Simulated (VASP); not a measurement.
# PaH2 (Fm-3m) in VASP: notebook

Runs on PaH2. Level: PBE. Tasks: single point.

All numbers are computed with VASP 6.6.1; they aren't measurements. Logs are shortened: lines on timing, memory, paths and dates and some standing lists are left out, and cuts for length are marked.

### Step 1. The cell of the first run

It takes space group Fm-3m (No. 225, cubic). The conventional cell has a = 5.290 Å, b = 5.290 Å, c = 5.290 Å, α = 90.00°, β = 90.00°, γ = 90.00°. Pa (site symmetry m-3m) has 8 H at 2.29 Å within 3.0 Å. Within 3.0 Å of H (site symmetry -43m) lie 4 Pa at 2.29 Å and 6 H at 2.65 Å.

### Step 2. Single point, PBE, non-collinear spin, typed start, spin-orbit coupling

Input file POSCAR:

```
PaH2
1.0
    0.0000000000      2.6452096863      2.6452096863
    2.6452096863      0.0000000000      2.6452096863
    2.6452096863      2.6452096863      0.0000000000
Pa H
1 2
Direct
    0.0000000000      0.0000000000      0.0000000000
    0.2500000000      0.2500000000      0.2500000000
    0.7500000000      0.7500000000      0.7500000000
```

Input file INCAR.step1:

```
ALGO = Normal
EDIFF = 1E-6
ENCUT = 520
GGA = PE
GGA_COMPAT = F
ISIF = 2
ISMEAR = 0
LASPH = T
LCHARG = T
LMAXMIX = 6
LORBMOM = T
LREAL = F
LSORBIT = T
LWAVE = F
MAGMOM = 1.155 1.155 1.155 0 0 0 0 0 0
NBANDS = 28
NELM = 150
PREC = Accurate
SIGMA = 0.05
```

Input file KPOINTS.step1:

```
k-points
0
Gamma
  12 12 12
```

Input file INCAR.step2:

```
ALGO = Normal
EDIFF = 1E-6
ENCUT = 520
GGA = PE
GGA_COMPAT = F
ICHARG = 11
ISIF = 2
ISMEAR = -5
LASPH = T
LCHARG = F
LMAXMIX = 6
LORBIT = 11
LORBMOM = T
LREAL = F
LSORBIT = T
LWAVE = F
MAGMOM = 1.155 1.155 1.155 0 0 0 0 0 0
NEDOS = 2001
NELM = 150
PREC = Accurate
SIGMA = 0.05
```

Input file KPOINTS.step2:

```
k-points
0
Gamma
  18 18 18
```

Potentials or basis: VASP PAW PBE potentials, release 64 (Pa, H).

Command:

```console
cat potpaw_PBE.64/Pa/POTCAR potpaw_PBE.64/H/POTCAR > POTCAR
cp INCAR.step1 INCAR
cp KPOINTS.step1 KPOINTS
mpirun -np 1 vasp_ncl > vasp.out
cp INCAR.step2 INCAR
cp KPOINTS.step2 KPOINTS
mpirun -np 1 vasp_ncl > vasp.out
```

OUTCAR:

```text
EDIFF = 1E-6
   ENCUT = 520
   GGA = PE
   ICHARG = 11
   ISIF = 2
   ISMEAR = -5
   LASPH = T
   LORBIT = 11
   LREAL = F
   LSORBIT = T
   NELM = 150
   PREC = Accurate

 ion  position               nearest neighbor table
   1  0.000  0.000  0.000-
   2  0.250  0.250  0.250-
   3  0.750  0.750  0.750-

  LATTYP: Found a face centered cubic cell.
 ALAT       =     5.2904193726

  Lattice vectors:

 A1 = (   0.0000000000,   2.6452096863,   2.6452096863)
 A2 = (   2.6452096863,   0.0000000000,   2.6452096863)
 A3 = (   2.6452096863,   2.6452096863,   0.0000000000)

Analysis of symmetry for initial positions (statically):
=====================================================================
 Subroutine PRICEL returns:
 Original cell was already a primitive cell.

 Routine SETGRP: Setting up the symmetry group for a
 face centered cubic supercell.

 Subroutine GETGRP returns: Found 48 space group operations
 (whereof 48 operations were pure point group operations)
 out of a pool of 48 trial point group operations.

The static configuration has the point symmetry O_h .

Analysis of symmetry for dynamics (positions and initial velocities):
=====================================================================
 Subroutine PRICEL returns:
 Original cell was already a primitive cell.

 Routine SETGRP: Setting up the symmetry group for a
 face centered cubic supercell.

 Subroutine GETGRP returns: Found 48 space group operations
 (whereof 48 operations were pure point group operations)
 out of a pool of 48 trial point group operations.

The dynamic configuration has the point symmetry O_h .

Analysis of structural, dynamic, and magnetic symmetry:
=====================================================================
 Subroutine PRICEL returns:
 Original cell was already a primitive cell.

 Routine SETGRP: Setting up the symmetry group for a
 face centered cubic supercell.

 Subroutine GETGRP returns: Found  6 space group operations
 (whereof  6 operations were pure point group operations)
 out of a pool of 48 trial point group operations.

The overall configuration has the point symmetry S_6 .

 Subroutine INISYM returns: Found  6 space group operations
 (whereof  6 operations are pure point group operations),
 and found     1 'primitive' translations

----------------------------------------------------------------------------------------

                                     Primitive cell

  volume of cell :      37.0178

  direct lattice vectors                    reciprocal lattice vectors
     0.000000000  2.645209686  2.645209686    -0.189020932  0.189020932  0.189020932
     2.645209686  0.000000000  2.645209686     0.189020932 -0.189020932  0.189020932
     2.645209686  2.645209686  0.000000000     0.189020932  0.189020932 -0.189020932

  length of vectors
     3.740891414  3.740891414  3.740891414     0.327393858  0.327393858  0.327393858

  position of ions in fractional coordinates (direct lattice)
     0.000000000  0.000000000  0.000000000
     0.250000000  0.250000000  0.250000000
     0.750000000  0.750000000  0.750000000

  ion indices of the primitive-cell ions
   primitive index   ion index
                 1           1
                 2           2
                 3           3

----------------------------------------------------------------------------------------

 KPOINTS: k-points

Automatic generation of k-mesh.
 Grid dimensions read from file:
 generate k-points for:   18   18   18

 Generating k-lattice:

  Cartesian coordinates                     Fractional coordinates (reciprocal lattice)
    -0.010501163  0.010501163  0.010501163     0.055555556  0.000000000  0.000000000
[... 93 lines left out ...]
  energy-cutoff  :      520.00
  volume of cell :       37.02
 maximum number of plane-waves:      2036

 number of electron      15.0000000 magnetization       0.5345225      0.5345225      0.5345225

 Free energy of the ion-electron system (eV)
  ---------------------------------------------------
  ext. energy  EPLUGINS =         0.00000000
  ---------------------------------------------------
  free energy    TOTEN  =       -19.00648988 eV

  energy without entropy =      -19.00648988  energy(sigma->0) =      -19.00648988

 E-fermi :   9.1116     XC(G=0): -10.9256

 val. band max:        9.1193425928   @ k =   0.0556   0.0556   0.5000
 cond. band min:       9.1022007322   @ k =  -0.2222  -0.0556  -0.1111
 fundamental gap:     -0.0171418607
 Fermi energy:         9.1116105669

 k-point     1 :       0.0000    0.0000    0.0000
  band No.  band energies     occupation
      1     -33.3988      1.00000
      2     -32.9680      1.00000
      3     -14.4313      1.00000
      4     -14.2570      1.00000
      5      -7.0253      1.00000
      6      -6.9129      1.00000
[... 637 lines left out ...]
     23       9.8482      0.00000
     24       9.8918      0.00000

 [... further k-points ...]
[... 5 lines left out ...]
  --------------------------------------------------------------------------------------
  -------------------------------------------------------------------------------------
  Total       -0.0681149     -0.0681149     -0.0681149     -0.0030855     -0.0030855     -0.0030855
  in kB       -2.9480995     -2.9480995     -2.9480995     -0.1335431     -0.1335431     -0.1335431
  external PRESSURE =      -2.9480995 kB  Pullay stress =       0.0000000 kB

 VOLUME and BASIS-vectors are now :
 -----------------------------------------------------------------------------
  energy-cutoff  :      520.00
  volume of cell :       37.02
      direct lattice vectors                 reciprocal lattice vectors
     0.000000000  2.645209686  2.645209686    -0.189020932  0.189020932  0.189020932
     2.645209686  0.000000000  2.645209686     0.189020932 -0.189020932  0.189020932
     2.645209686  2.645209686  0.000000000     0.189020932  0.189020932 -0.189020932

 POSITION                                       TOTAL-FORCE (eV/Angst)
 -----------------------------------------------------------------------------------
      0.00000      0.00000      0.00000         0.000000      0.000000      0.000000
      1.32260      1.32260      1.32260         0.002121      0.002121      0.002121
      3.96781      3.96781      3.96781        -0.002121     -0.002121     -0.002121
 -----------------------------------------------------------------------------------
    total drift:                                0.000000      0.000000      0.000000

  FREE ENERGIE OF THE ION-ELECTRON SYSTEM (eV)
  ---------------------------------------------------
  free  energy   TOTEN  =       -19.0064898770 eV

  energy  without entropy=      -19.0064898770  energy(sigma->0) =      -19.00648988

 orbital moment (x)

 # of ion     p       d       f       tot
 ------------------------------------------------
  1        -0.002  -0.024  -0.362  -0.389
  2         0.000   0.000   0.000   0.000
  3         0.000   0.000   0.000   0.000
 ------------------------------------------------
           -0.001  -0.024  -0.362  -0.388

 orbital moment (y)

 # of ion     p       d       f       tot
 ------------------------------------------------
  1        -0.002  -0.024  -0.362  -0.389
  2         0.000   0.000   0.000   0.000
  3         0.000   0.000   0.000   0.000
 ------------------------------------------------
           -0.001  -0.024  -0.362  -0.388

 orbital moment (z)

 # of ion     p       d       f       tot
 ------------------------------------------------
  1        -0.002  -0.024  -0.362  -0.389
  2         0.000   0.000   0.000   0.000
  3         0.000   0.000   0.000   0.000
 ------------------------------------------------
           -0.001  -0.024  -0.362  -0.388

 Spin-Orbit-Coupling matrix elements

 Ion:    1  E_soc:     -4.3930133
 l=   1
     0.0000000    -0.6754933    -0.6754933
    -0.6754933     0.0000000    -0.6754933
    -0.6754933    -0.6754933     0.0000000
 l=   2
     0.0000000    -0.0039482     0.0000000    -0.0039482    -0.0138747
    -0.0039482     0.0000000    -0.0104061    -0.0039482    -0.0034686
     0.0000000    -0.0104061     0.0000000    -0.0104059     0.0000000
    -0.0039482    -0.0039482    -0.0104059     0.0000000    -0.0034688
    -0.0138747    -0.0034686     0.0000000    -0.0034688     0.0000000
 l=   3
     0.0000000    -0.0041151     0.0000000     0.0000000     0.0000000    -0.0028048    -0.0262587
    -0.0041151     0.0000000    -0.0068583     0.0000000    -0.0068584    -0.0109734    -0.0041149
     0.0000000    -0.0068583     0.0000000    -0.0163084    -0.0016206    -0.0087660     0.0000000
     0.0000000     0.0000000    -0.0163084     0.0000000    -0.0163082     0.0000000     0.0000000
[... 29 lines left out ...]
 l=   2
     0.0000000     0.0000000     0.0000000     0.0000000     0.0000000
     0.0000000     0.0000000     0.0000000     0.0000000     0.0000000
     0.0000000     0.0000000     0.0000000     0.0000000     0.0000000
     0.0000000     0.0000000     0.0000000     0.0000000     0.0000000
     0.0000000     0.0000000     0.0000000     0.0000000     0.0000000
 l=   3
     0.0000000     0.0000000     0.0000000     0.0000000     0.0000000     0.0000000     0.0000000
     0.0000000     0.0000000     0.0000000     0.0000000     0.0000000     0.0000000     0.0000000
     0.0000000     0.0000000     0.0000000     0.0000000     0.0000000     0.0000000     0.0000000
     0.0000000     0.0000000     0.0000000     0.0000000     0.0000000     0.0000000     0.0000000
     0.0000000     0.0000000     0.0000000     0.0000000     0.0000000     0.0000000     0.0000000
     0.0000000     0.0000000     0.0000000     0.0000000     0.0000000     0.0000000     0.0000000
     0.0000000     0.0000000     0.0000000     0.0000000     0.0000000     0.0000000     0.0000000

 total charge

# of ion       s       p       d       f       tot
--------------------------------------------------
    1        2.149   5.984   1.161   1.340  10.635
    2        0.564   0.014   0.000   0.000   0.577
    3        0.564   0.014   0.000   0.000   0.577
--------------------------------------------------
tot          3.277   6.012   1.161   1.340  11.789

 magnetization (x)

# of ion       s       p       d       f       tot
--------------------------------------------------
    1        0.009   0.011   0.073   0.360   0.452
    2       -0.004   0.002   0.000   0.000  -0.002
    3       -0.004   0.002   0.000   0.000  -0.002
--------------------------------------------------
tot          0.001   0.014   0.073   0.360   0.448

 magnetization (y)

# of ion       s       p       d       f       tot
--------------------------------------------------
    1        0.009   0.011   0.073   0.360   0.452
    2       -0.004   0.002   0.000   0.000  -0.002
    3       -0.004   0.002   0.000   0.000  -0.002
--------------------------------------------------
tot          0.001   0.014   0.073   0.360   0.448

 magnetization (z)

# of ion       s       p       d       f       tot
--------------------------------------------------
    1        0.009   0.011   0.073   0.360   0.452
    2       -0.004   0.002   0.000   0.000  -0.002
    3       -0.004   0.002   0.000   0.000  -0.002
--------------------------------------------------
tot          0.001   0.014   0.073   0.360   0.448
```

Run time: 33 min. Hardware: 1 thread of Intel Xeon Platinum 8124M at 3.00GHz (Skylake/Cascade Lake), shared host; peak memory 1.3 GiB.

What came out:

- Net moment: 0.93 μB per cell
- Valence electrons inside the program's atomic spheres: Pa 10.63; H 0.58

Moments on the atoms (μB; x, y, z):
```
Pa  0.45 0.45 0.45
H   0.00 0.00 0.00
H   0.00 0.00 0.00
```

### Step 3. Single point, PBE, collinear spin

POSCAR is that of step 2.

Input file INCAR.step1:

```
ALGO = Normal
EDIFF = 1E-6
ENCUT = 520
GGA = PE
ISIF = 2
ISMEAR = 0
ISPIN = 2
LASPH = T
LCHARG = T
LMAXMIX = 6
LREAL = F
LWAVE = F
MAGMOM = 0.66 0 0
NBANDS = 18
NELM = 150
PREC = Accurate
SIGMA = 0.05
```

KPOINTS.step1 is that of step 2.

Input file INCAR.step2:

```
ALGO = Normal
EDIFF = 1E-6
ENCUT = 520
GGA = PE
ICHARG = 11
ISIF = 2
ISMEAR = -5
ISPIN = 2
LASPH = T
LCHARG = F
LMAXMIX = 6
LORBIT = 11
LREAL = F
LWAVE = F
MAGMOM = 0.66 0 0
NEDOS = 1001
NELM = 150
PREC = Accurate
SIGMA = 0.05
```

KPOINTS.step2 is that of step 2.

Potentials or basis: VASP PAW PBE potentials, release 64 (Pa, H).

Command:

```console
cat potpaw_PBE.64/Pa/POTCAR potpaw_PBE.64/H/POTCAR > POTCAR
cp INCAR.step1 INCAR
cp KPOINTS.step1 KPOINTS
mpirun -np 1 vasp_std > vasp.out
cp INCAR.step2 INCAR
cp KPOINTS.step2 KPOINTS
mpirun -np 1 vasp_std > vasp.out
```

OUTCAR:

```text
EDIFF = 1E-6
   ENCUT = 520
   GGA = PE
   ICHARG = 11
   ISIF = 2
   ISMEAR = -5
   ISPIN = 2
   LASPH = T
   LORBIT = 11
   LREAL = F
   NELM = 150
   PREC = Accurate

 ion  position               nearest neighbor table
   1  0.000  0.000  0.000-
   2  0.250  0.250  0.250-
   3  0.750  0.750  0.750-

  LATTYP: Found a face centered cubic cell.
 ALAT       =     5.2904193726

  Lattice vectors:

 A1 = (   0.0000000000,   2.6452096863,   2.6452096863)
 A2 = (   2.6452096863,   0.0000000000,   2.6452096863)
 A3 = (   2.6452096863,   2.6452096863,   0.0000000000)

Analysis of symmetry for initial positions (statically):
=====================================================================
 Subroutine PRICEL returns:
 Original cell was already a primitive cell.

 Routine SETGRP: Setting up the symmetry group for a
 face centered cubic supercell.

[... 859 lines left out ...]
      4      -8.9235      1.00000
      5       2.1643      1.00000
      6       4.2862      1.00000
      7       9.1146      0.83514
      8       9.5132      0.00000
      9       9.6395      0.00000
     10       9.7043      0.00000
     11       9.8337      0.00000

 [... further k-points ...]
[... 5 lines left out ...]
  --------------------------------------------------------------------------------------
  -------------------------------------------------------------------------------------
  Total       -0.1481196     -0.1481196     -0.1481196      0.0000000     -0.0000000      0.0000000
  in kB       -6.4108095     -6.4108095     -6.4108095      0.0000000     -0.0000000      0.0000000
  external PRESSURE =      -6.4108095 kB  Pullay stress =       0.0000000 kB

 VOLUME and BASIS-vectors are now :
 -----------------------------------------------------------------------------
  energy-cutoff  :      520.00
  volume of cell :       37.02
      direct lattice vectors                 reciprocal lattice vectors
     0.000000000  2.645209686  2.645209686    -0.189020932  0.189020932  0.189020932
     2.645209686  0.000000000  2.645209686     0.189020932 -0.189020932  0.189020932
     2.645209686  2.645209686  0.000000000     0.189020932  0.189020932 -0.189020932

 POSITION                                       TOTAL-FORCE (eV/Angst)
 -----------------------------------------------------------------------------------
      0.00000      0.00000      0.00000         0.000000     -0.000000     -0.000000
      1.32260      1.32260      1.32260         0.000000      0.000000      0.000000
      3.96781      3.96781      3.96781        -0.000000     -0.000000     -0.000000
 -----------------------------------------------------------------------------------
    total drift:                                0.000000     -0.000000      0.000000

  FREE ENERGIE OF THE ION-ELECTRON SYSTEM (eV)
  ---------------------------------------------------
  free  energy   TOTEN  =       -16.8054233632 eV

  energy  without entropy=      -16.8054233632  energy(sigma->0) =      -16.80542336

 total charge

# of ion       s       p       d       f       tot
--------------------------------------------------
    1        2.152   5.913   1.145   1.349  10.559
    2        0.566   0.013   0.000   0.000   0.579
    3        0.566   0.013   0.000   0.000   0.579
--------------------------------------------------
tot          3.283   5.939   1.145   1.349  11.717

 magnetization (x)

# of ion       s       p       d       f       tot
--------------------------------------------------
    1        0.019   0.021   0.132   0.723   0.894
    2       -0.008   0.004   0.000   0.000  -0.004
    3       -0.008   0.004   0.000   0.000  -0.004
--------------------------------------------------
tot          0.004   0.028   0.132   0.723   0.886
```

OUTCAR.step1:

```text
EDIFF = 1E-6
   ENCUT = 520
   GGA = PE
   ISIF = 2
[... 1255 lines left out ...]
      0.00000      0.00000      0.00000        -0.000000     -0.000000     -0.000000
      1.32260      1.32260      1.32260         0.000000      0.000000      0.000000
      3.96781      3.96781      3.96781        -0.000000     -0.000000     -0.000000
 -----------------------------------------------------------------------------------
    total drift:                                0.000000     -0.000000      0.000000

  FREE ENERGIE OF THE ION-ELECTRON SYSTEM (eV)
  ---------------------------------------------------
  free  energy   TOTEN  =       -16.8099072159 eV

  energy  without entropy=      -16.8006609743  energy(sigma->0) =      -16.80528410
```

OSZICAR.step1:

```text
N       E                     dE             d eps       ncg     rms          rms(c)
DAV:   1     0.110465233293E+03    0.11047E+03   -0.58506E+03  5208   0.823E+02
DAV:   2    -0.423289939403E+01   -0.11470E+03   -0.10227E+03  5404   0.193E+02
DAV:   3    -0.164263769660E+02   -0.12193E+02   -0.11716E+02  6244   0.718E+01
DAV:   4    -0.173615567457E+02   -0.93518E+00   -0.92547E+00  8678   0.179E+01
DAV:   5    -0.173674210882E+02   -0.58643E-02   -0.58447E-02  6632   0.131E+00    0.367E+01
DAV:   6    -0.169347799798E+02    0.43264E+00   -0.97166E-01  7308   0.680E+00    0.234E+01
DAV:   7    -0.168319381786E+02    0.10284E+00   -0.66357E-01  6256   0.643E+00    0.856E+00
DAV:   8    -0.168166725836E+02    0.15266E-01   -0.17196E-01  7268   0.284E+00    0.101E+00
DAV:   9    -0.168118121903E+02    0.48604E-02   -0.22982E-02  6782   0.106E+00    0.613E-01
DAV:  10    -0.168103897847E+02    0.14224E-02   -0.56809E-03  7156   0.427E-01    0.355E-01
DAV:  11    -0.168098763932E+02    0.51339E-03   -0.20525E-03  7234   0.322E-01    0.789E-02
DAV:  12    -0.168099038575E+02   -0.27464E-04   -0.12112E-04  6600   0.799E-02    0.316E-02
DAV:  13    -0.168099045557E+02   -0.69826E-06   -0.18381E-05  7762   0.249E-02    0.254E-02
DAV:  14    -0.168099071244E+02   -0.25687E-05   -0.29120E-06  5858   0.121E-02    0.852E-03
DAV:  15    -0.168099072159E+02   -0.91495E-07   -0.12492E-06  3700   0.851E-03
   1 F= -.16809907E+02 E0= -.16805284E+02  d E =-.924624E-02  mag=     1.0603
```

Run time: 3.6 min. Hardware: 1 thread of Intel Xeon Platinum 8259CL at 2.50GHz (Skylake/Cascade Lake), shared host; peak memory 0.3 GiB.

Results:

```yaml
Net_moment: 1.06 μB per cell
Site_moments: Pa +0.89; H -0.00 μB
Valence_electrons_inside_the_program's_atomic_spheres: Pa 10.56; H 0.58
```

Levels at points of the mesh, in eV from the Fermi level:
Spin up:
```tsv
k point	band 5	band 6	band 7	band 8	band 9	band 10	band 11
(0.00, 0.00, 0.00)	-8.63	-4.34	-0.06	-0.06	-0.06	0.18	0.18
(0.50, 0.00, 0.00)	-7.23	-3.49	-0.06	0.02	0.02	0.04	0.04
(0.50, 0.50, 0.00)	-6.68	-3.27	-3.13	0.14	0.14	0.15	0.86
```
Spin down:
```csv
k point,band 3,band 4,band 5,band 6,band 7,band 8,band 9,band 10,band 11
"(0.00, 0.00, 0.00)",-17.99,-17.99,-8.40,-4.25,0.38,0.38,0.39,0.50,0.50
"(0.50, 0.00, 0.00)",-18.18,-18.18,-7.02,-3.36,0.23,0.42,0.42,0.66,0.66
"(0.50, 0.50, 0.00)",-18.51,-18.51,-6.50,-3.00,-2.99,0.80,0.80,0.84,1.15
```

Caveat: spin-orbit coupling is left out, which moves the levels of the heavy elements.
